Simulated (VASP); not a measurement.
# PtS2 in VASP: single point with PBE+D3(BJ)

Aim: the single point of PtS2 with PBE+D3(BJ).

Program: VASP 6.6.1. These are calculated values, not measurements. Logs are shortened: lines on timing, memory, paths and dates and some standing lists are left out, and cuts for length are marked.

### 1 The cell of the first run

The cell holds a sheet with vacuum, 3 atoms: a = 3.541 Å, b = 3.541 Å, c = 28.720 Å, α = 90.00°, β = 90.00°, γ = 120.00°.

### 2 Single point, PBE+D3(BJ)

INCAR reads:

```
SYSTEM = PtS2
PREC     = Accurate       ! precision mode
ENCUT    = 400            ! plane-wave cutoff, eV
EDIFF    = 1E-6           ! SCF threshold, eV
ISMEAR   = 0              ! smearing method
SIGMA    = 0.03           ! smearing width, eV
LREAL    = .False.        ! projectors in reciprocal space
LASPH    = .True.         ! aspherical terms in the spheres
NELM     = 120            ! most SCF steps
ALGO     = Normal         ! electronic algorithm
ISIF     = 2              ! what is computed and relaxed
LWAVE    = .False.        ! write WAVECAR
LCHARG   = .False.        ! write CHGCAR
LDIPOL   = .True.       
IDIPOL   = 3            
DIPOL    = 0.5 0.5 0.287
GGA      = PE             ! functional
IVDW     = 12             ! dispersion correction
NBANDS   = 18             ! bands
GGA_COMPAT= .False.      
NELMDL   = -8
```

KPOINTS reads:

```
Automatic mesh
0
Gamma
  12 12 1
  0 0 0
```

POSCAR reads:

```
PtS2
1.0
    3.5414555497      0.0000000000      0.0000000000
   -1.7707277749      3.0669904724      0.0000000000
    0.0000000000      0.0000000000     28.7200000024
S Pt
2 1
Direct
    0.3333333333      0.6666666667      0.2433204534
    0.6666666667      0.3333333333      0.3297993237
    0.0000000000      0.0000000000      0.2865598886
```

Potentials or basis: VASP PAW PBE potentials, release 64 (S, Pt).

Run with:

```bash
> cat potpaw_PBE.64/S/POTCAR potpaw_PBE.64/Pt/POTCAR > POTCAR
> mpirun -np 1 vasp_std > vasp.out
```

OUTCAR:

```text
SYSTEM = PtS2
   PREC = Accurate
   ENCUT = 400
   EDIFF = 1E-6
   ISMEAR = 0
   LREAL = .False.
   LASPH = .True.
   NELM = 120
   ISIF = 2
   GGA = PE
   IVDW = 12
   NELMDL = -8
 IVDW          = 12

 ion  position               nearest neighbor table
   1  0.333  0.667  0.243-   3 2.39   3 2.39   3 2.39
   2  0.667  0.333  0.330-   3 2.39   3 2.39   3 2.39
   3  0.000  0.000  0.287-   2 2.39   2 2.39   2 2.39   1 2.39   1 2.39   1 2.39

  LATTYP: Found a hexagonal cell.
 ALAT       =     3.5414555497
 C/A-ratio  =     8.1096598840

  Lattice vectors:

 A1 = (   3.5414555497,   0.0000000000,   0.0000000000)
 A2 = (  -1.7707277749,   3.0669904724,   0.0000000000)
 A3 = (   0.0000000000,   0.0000000000,  28.7200000024)

Analysis of symmetry for initial positions (statically):
=====================================================================
 Subroutine PRICEL returns:
 Original cell was already a primitive cell.

 Routine SETGRP: Setting up the symmetry group for a
 hexagonal supercell.

 Subroutine GETGRP returns: Found 12 space group operations
 (whereof  6 operations were pure point group operations)
 out of a pool of 24 trial point group operations.

The static configuration has the point symmetry C_3v.
 The point group associated with its full space group is D_3d.

Analysis of symmetry for dynamics (positions and initial velocities):
=====================================================================
 Subroutine PRICEL returns:
 Original cell was already a primitive cell.

 Routine SETGRP: Setting up the symmetry group for a
 hexagonal supercell.

 Subroutine GETGRP returns: Found 12 space group operations
 (whereof  6 operations were pure point group operations)
 out of a pool of 24 trial point group operations.

The dynamic configuration has the point symmetry C_3v.
 The point group associated with its full space group is D_3d.

 Subroutine INISYM returns: Found 12 space group operations
 (whereof  6 operations are pure point group operations),
 and found     1 'primitive' translations

----------------------------------------------------------------------------------------

                                     Primitive cell

  volume of cell :     311.9455

  direct lattice vectors                    reciprocal lattice vectors
     3.541455550  0.000000000  0.000000000     0.282369773  0.163026265  0.000000000
    -1.770727775  3.066990472  0.000000000     0.000000000  0.326052529  0.000000000
     0.000000000  0.000000000 28.720000002     0.000000000  0.000000000  0.034818942

  length of vectors
     3.541455550  3.541455550 28.720000002     0.326052529  0.326052529  0.034818942

  position of ions in fractional coordinates (direct lattice)
     0.333333333  0.666666667  0.243320453
     0.666666667  0.333333333  0.329799324
     0.000000000  0.000000000  0.286559889

  ion indices of the primitive-cell ions
   primitive index   ion index
                 1           1
                 2           2
                 3           3

----------------------------------------------------------------------------------------

 KPOINTS: Automatic mesh

Automatic generation of k-mesh.
 Grid dimensions read from file:
 generate k-points for:   12   12    1

 Generating k-lattice:

  Cartesian coordinates                     Fractional coordinates (reciprocal lattice)
     0.023530814  0.013585522  0.000000000     0.083333333  0.000000000  0.000000000
     0.000000000  0.027171044  0.000000000     0.000000000  0.083333333  0.000000000
     0.000000000  0.000000000  0.034818942     0.000000000  0.000000000  1.000000000

  Length of vectors
     0.027171044  0.027171044  0.034818942

  Shift w.r.t. Gamma in fractional coordinates (k-lattice)
     0.000000000  0.000000000  0.000000000

 Subroutine IBZKPT returns following result:
 ===========================================

 Found     19 irreducible k-points:

 Following reciprocal coordinates:
            Coordinates               Weight
  0.000000  0.000000  0.000000      1.000000
  0.083333  0.000000  0.000000      6.000000
  0.166667 -0.000000  0.000000      6.000000
  0.250000  0.000000  0.000000      6.000000
  0.333333 -0.000000  0.000000      6.000000
  0.416667  0.000000  0.000000      6.000000
[... 11 lines left out ...]
  0.333333  0.250000  0.000000     12.000000
  0.333333  0.333333  0.000000      2.000000
   k-points           NKPTS =     19   k-points in BZ     NKDIM =     19   number of bands    NBANDS=     18
   number of dos      NEDOS =    301   number of ions     NIONS =      3
   total plane-waves  NPLWV = 110592
   dimension x,y,z NGX =    24 NGY =   24 NGZ =  192
   dimension x,y,z NGXF=    48 NGYF=   48 NGZF=  384
   ions per type =               2   1
   NGX,Y,Z   is equivalent  to a cutoff of  11.27, 11.27, 11.11 a.u.
   NGXF,Y,Z  is equivalent  to a cutoff of  22.53, 22.53, 22.23 a.u.
 SYSTEM =  PtS2
   PREC   = accura    normal or accurate (medium, high low for compatibility)
   ISTART =      0    job   : 0-new  1-cont  2-samecut
   ICHARG =      2    charge: 1-file 2-atom 10-const
   ISPIN  =      1    spin polarized calculation?
   LNONCOLLINEAR =      F non collinear calculations
   LSORBIT =      F    spin-orbit coupling
   LASPH  =      T    aspherical Exc in radial PAW
   ENCUT  =  400.0 eV  29.40 Ry    5.42 a.u.   5.78  5.78 46.84*2*pi/ulx,y,z
   NELM   =    120;   NELMIN=  2; NELMDL= -8     # of ELM steps
   EDIFF  = 0.1E-05   stopping-criterion for ELM
   LREAL  =      F    real-space projection
   EDIFFG = 0.1E-04   stopping-criterion for IOM
   NSW    =      0    number of steps for IOM
   IBRION =     -1    ionic relax: 0-MD 1-quasi-New 2-CG
   NFREE  =      0    steps in history (QN), initial steepest desc. (CG)
   ISIF   =      2    stress and relaxation
   ISYM   =      2    0-nonsym 1-usesym 2-fastsym
   POTIM  = 0.5000    time-step for ionic-motion
   TEBEG  =    0.0;   TEEND  =   0.0 temperature during run
   PSTRESS=    0.0 pullay stress
   NELECT =      22.0000    total number of electrons
   NUPDOWN=      -1.0000    fix difference up-down
   EMIN   =  10.00;   EMAX   =-10.00  energy-range for DOS
   EFERMI =   0.00;   METHOD = LEGACY
   ISMEAR =     0;   SIGMA  =   0.03  broadening in eV -4-tet -1-fermi 0-gaus
   EFERMI_NEDOS =   21; number of points for ismear=-14 and -15
   IALGO  =     38    algorithm
   IMIX   =      4    mixing-type and parameters
     AMIX     =   0.40;   BMIX     =  1.00
     AMIX_MAG =   1.60;   BMIX_MAG =  1.00
  volume/ion in A,a.u.               =     103.98       701.70
  Fermi-wavevector in a.u.,A,eV,Ry     =   0.676378  1.278169  6.224492  0.457487
  Thomas-Fermi vector in A             =   1.753673
   LORBIT       =      0    0 simple, 1 ext, 2 COOP (PROOUT), +10 PAW based schemes
   GGA     = PE    functional components
   LHFCALC =     F    Hartree Fock is set to
   AEXX    =    0.0000 exact exchange contribution
   IVDW    =    12    specifies the selected vdW correction
   LEPSILON=     F    determine dielectric tensor
   LRPA    =     F    only Hartree local field effects (RPA)
 non-spin polarized calculation
 Gauss-broadening in eV      SIGMA  =   0.03
  energy-cutoff  :      400.00
  volume of cell :      311.95
 maximum number of plane-waves:      5708
 NGX is ok and might be reduce to    24

 dipolmoment           0.000000      0.000000     -0.000000 electrons x Angstroem

 number of electron      21.9999994 magnetization

 dipolmoment           0.000000      0.000000      0.000001 electrons x Angstroem

 Free energy of the ion-electron system (eV)
  ---------------------------------------------------
  ext. energy  EPLUGINS =         0.00000000
  ---------------------------------------------------
  free energy    TOTEN  =       -15.45241160 eV

  energy without entropy =      -15.45241160  energy(sigma->0) =      -15.45241160

 E-fermi :  -3.9948     XC(G=0):  -2.3405

 val. band max:       -4.2003141603   @ k =   0.1667   0.1667   0.0000
 cond. band min:      -2.3744250359   @ k =   0.2500   0.0000   0.0000
 fundamental gap:      1.8258891244
 Fermi energy:        -3.9947591847

 k-point     1 :       0.0000    0.0000    0.0000
  band No.  band energies     occupation
      1     -18.2230      2.00000
      2     -16.0223      2.00000
      3      -9.7256      2.00000
      4      -9.7256      2.00000
      5      -9.4546      2.00000
      6      -7.0634      2.00000
[... 10 lines left out ...]
     17       2.1158      0.00000
     18       2.5148      0.00000

 k-point     2 :       0.0833    0.0000    0.0000
  band No.  band energies     occupation
      1     -18.1355      2.00000
      2     -16.0406      2.00000
      3      -9.7208      2.00000
      4      -9.6712      2.00000
      5      -9.3736      2.00000
      6      -7.1971      2.00000
[... 10 lines left out ...]
     17       2.3786      0.00000
     18       2.6608      0.00000

 k-point     3 :       0.1667   -0.0000    0.0000
  band No.  band energies     occupation
      1     -17.8838      2.00000
      2     -16.0911      2.00000
      3      -9.6873      2.00000
      4      -9.5265      2.00000
      5      -9.1431      2.00000
      6      -7.6406      2.00000
[... 10 lines left out ...]
     17       2.8149      0.00000
     18       2.8918      0.00000

 k-point     4 :       0.2500    0.0000    0.0000
  band No.  band energies     occupation
      1     -17.5040      2.00000
      2     -16.1598      2.00000
      3      -9.6211      2.00000
      4      -9.3500      2.00000
      5      -8.8676      2.00000
      6      -8.2488      2.00000
[... 270 lines left out ...]
      4      -9.3046      2.00000
      5      -8.7461      2.00000
      6      -7.9467      2.00000
[... 10 lines left out ...]
     17       5.1255      0.00000
     18       5.1830      0.00000

 k-point    18 :       0.3333    0.2500    0.0000
  band No.  band energies     occupation
      1     -16.3777      2.00000
      2     -16.2881      2.00000
      3      -9.8884      2.00000
      4      -9.3371      2.00000
      5      -8.8598      2.00000
      6      -7.7495      2.00000
[... 10 lines left out ...]
     17       5.2233      0.00000
     18       5.6582      0.00000

 k-point    19 :       0.3333    0.3333    0.0000
  band No.  band energies     occupation
      1     -16.2982      2.00000
      2     -16.2982      2.00000
      3      -9.5497      2.00000
      4      -9.3541      2.00000
      5      -9.3541      2.00000
      6      -7.6484      2.00000
[... 10 lines left out ...]
     17       5.2698      0.00000
     18       5.3771      0.00000

------------------------ aborting loop because EDIFF is reached ----------------------------------------

 vacuum level on the upper side and lower side of the slab       (xc-potential included)        -0.008        -0.008

 Edisp (eV)   -0.82767

 E8    (eV) :    -0.3564

  FORCE on cell =-STRESS in cart. coord.  units (eV):
  Direction    XX          YY          ZZ          XY          YZ          ZX
  --------------------------------------------------------------------------------------
  -------------------------------------------------------------------------------------
  Total      -0.17781    -0.17781    -0.12013     0.00000     0.00000     0.00000
  in kB      -0.91323    -0.91323    -0.61699     0.00000     0.00000     0.00000
  external pressure =       -0.81 kB  Pullay stress =        0.00 kB

 VOLUME and BASIS-vectors are now :
 -----------------------------------------------------------------------------
  energy-cutoff  :      400.00
  volume of cell :      311.95
      direct lattice vectors                 reciprocal lattice vectors
     3.541455550  0.000000000  0.000000000     0.282369773  0.163026265  0.000000000
    -1.770727775  3.066990472  0.000000000     0.000000000  0.326052529  0.000000000
     0.000000000  0.000000000 28.720000002     0.000000000  0.000000000  0.034818942

 POSITION                                       TOTAL-FORCE (eV/Angst)
 -----------------------------------------------------------------------------------
     -0.00000      2.04466      6.98816         0.000000      0.000000      0.038921
      1.77073      1.02233      9.47184        -0.000000     -0.000000     -0.038921
      0.00000      0.00000      8.23000        -0.000000      0.000000      0.000000
 -----------------------------------------------------------------------------------
    total drift:                               -0.000000     -0.000000      0.000028

  FREE ENERGIE OF THE ION-ELECTRON SYSTEM (eV)
  ---------------------------------------------------
  free  energy   TOTEN  =       -16.2800826031 eV

  energy  without entropy=      -16.2800826031  energy(sigma->0) =      -16.28008260

 vacuum level on the upper side and lower side of the slab         2.138         2.138
```

It used 120 s of CPU time on 1 thread of Intel Xeon 8481C, with other jobs on the host.

What came out:

```yaml
Free_energy: -16.2801 eV
Largest_force: 0.039 eV/Å
Band_gap_on_the_k_mesh: 1.83 eV (least direct gap 1.97 eV)
Dispersion_energy_per_atom: -0.276 eV
```

Forces on the atoms (eV/Å):
```
S    0.000  0.000  0.039
S    0.000  0.000 -0.039
Pt   0.000  0.000  0.000
```

Caveat: spin-orbit coupling is left out, which moves the levels of the heavy elements.
